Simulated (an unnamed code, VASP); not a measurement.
GaN in VASP and in the unnamed code

```
Ga N
1.0
     2.93110    0.00000    0.00000
    -1.46555    2.53841    0.00000
     0.00000    0.00000    5.13831
Ga N
2 2
Cartesian
  0.0000 1.6923 5.1347
  1.4656 0.8461 2.5655
  0.0000 1.6923 1.9305
  1.4656 0.8461 4.4996
```

Alike in both runs: task single point; functional LDA; k mesh 12 × 12 × 6; occupations gaussian, width 0.05 eV; no spin polarisation.

```csv
,VASP,unnamed code
version,VASP 6.6.1,unnamed code
potentials or method,"VASP PAW LDA potentials, release 64 (Ga_d, N)","scalar-relativistic, plane waves, PAW"
plane-wave cutoff (eV),520,520
valence electrons in the cell,36,36
```

```tsv
	VASP	unnamed code	unnamed code less VASP
gap on the k mesh at the Fermi level (eV)	2.66	2.66	-0.006
least direct gap on the mesh (eV)	2.66	2.66	-0.006
rms of the force components (eV/Å)	0.817	0.794	-0.0238
```

LDA's correlation is that of Perdew and Zunger in VASP and of Perdew and Wang (1992) in the unnamed code. Atom by atom the forces differ by 0.024 eV/Å (rms over components).

Cost of the runs:

|  | VASP | unnamed code |
| --- | --- | --- |
| wall time | not given | 14 s |
| run on | 1 core | 1 thread |
| processor | Intel Xeon 6975P-C (Granite Rapids) | Arm Neoverse N1 |
| launch command | `mpirun -np 1 vasp_std > vasp.out` | `dft run input.yaml --threads 1 --pin off --max-ram 2048MiB --backend cpu --events-out ev --progress --plain --runs-dir out` |

Each time is that of a single run on a host shared with other jobs, which can slow it. A time includes anything else that the run computed. The unnamed code was a development build.
